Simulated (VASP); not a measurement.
Here is a VASP 6.6.1 calculation.

File INCAR:

```
PREC     = Accurate       # precision mode
ENCUT    = 500            # plane-wave cutoff, eV
EDIFF    = 1E-6           # SCF threshold, eV
ISMEAR   = 0              # smearing method
SIGMA    = 0.1            # smearing width, eV
LREAL    = False          # projectors in reciprocal space
LASPH    = True           # aspherical terms in the spheres
NELM     = 120            # most SCF steps
ALGO     = Normal         # electronic algorithm
ISIF     = 2              # what is computed and relaxed
LWAVE    = False          # write WAVECAR
LCHARG   = True           # write CHGCAR
GGA      = PE             # functional
LELF     = True           # ELF
LVHAR    = True         
NBANDS   = 36             # bands
GGA_COMPAT= False
```

KPOINTS

```
regular mesh
0
Gamma
  6 4 4
```

Contents of POSCAR:

```
Ge
1.0
    3.8492408839      0.0000000000      0.0000000000
    0.0000000000      5.4436486860      0.0000000000
    0.0000000000      0.0000000000      4.2632841469
Ge
4
Direct
    0.0000000000      0.0000000000      0.0000000000
    0.5000000000      0.2500000000      0.0000000000
    0.5000000000      0.5000000000      0.5000042000
    0.0000000000      0.7500000000      0.5000042000
```

Potentials or basis: VASP PAW PBE potentials, release 64 (Ge_d).

The run is started by

```sh
$ cat potpaw_PBE.64/Ge_d/POTCAR > POTCAR
$ mpirun -np 1 vasp_std > vasp.out
```

(1) What does it give for the largest force?

(2) Predict the band gap on the k mesh.

(3) Estimate the pressure.

Answers

(1) 1.098 eV/Å.

(2) zero (bands 28 and 29 overlap by 0.21 eV).

(3) 5.8 GPa.

Caveat: the k points lie up to 0.37 Å⁻¹ apart; semilocal functionals underestimate gaps, and a narrow one can read as zero; forces of over 1 eV/Å act on the atoms, so gaps and moduli don't describe the material at rest.

Run time: the PBE single point behind this (4 atoms in its input) needed 84 s (wall time) on one MPI rank of virtual AMD Turin. The host was shared with other jobs.
